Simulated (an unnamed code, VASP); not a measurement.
**Cu3O2 in VASP and in the unnamed code**

```
Cu O
1.0
    -2.02298    2.02298    3.67362
     2.02298   -2.02298    3.67362
     2.02298    2.02298   -3.67362
Cu O
3 2
Direct
  0.00000 0.00000 0.00000
  0.75000 0.25000 0.50000
  0.25000 0.75000 0.50000
  0.50000 0.00000 0.50000
  0.00000 0.50000 0.50000
```

Alike in both runs: functional LDA; k mesh 9 × 9 × 9; occupations fermi-dirac, width 0.05 eV; no spin polarisation.

```csv
,VASP,unnamed code
version,VASP 6.6.1,unnamed code
potentials or method,"VASP PAW LDA potentials, release 64 (Cu, O), cutoff 520 eV","all-electron LAPW, scalar-relativistic"
task,single point,band structure
```

```csv
,VASP,unnamed code,unnamed code less VASP
gap on the k mesh at the Fermi level (eV),none,none,-
pressure (GPa),-10.9,-11.6,-0.75
"traceless stress, the component that is largest in VASP (GPa)",-4.64,-5.29,-0.649
```

LDA's correlation is that of Perdew and Zunger in VASP and of Perdew and Wang (1992) in the unnamed code. A gap of «none» marks a metal or a gap that the smearing closes. The unnamed code ran all-electron here, and VASP with PAW potentials.

Run times:

|  | VASP | unnamed code |
| --- | --- | --- |
| wall time | not given | 28 s |
| run on | 1 core | 4 threads |
| processor | Intel Xeon Platinum 8488C (Sapphire Rapids) | Arm Neoverse V2 |
| launch command | `mpirun -np 1 vasp_std > vasp.out` | `dft run input.yaml --threads 4 --pin off --max-ram 12288MiB --backend cpu --events-out ev --progress --plain --runs-dir out` |

Each time is that of a single run on a shared host, so it is rough. A run may also have computed things that aren't shown. The unnamed code was a development build.
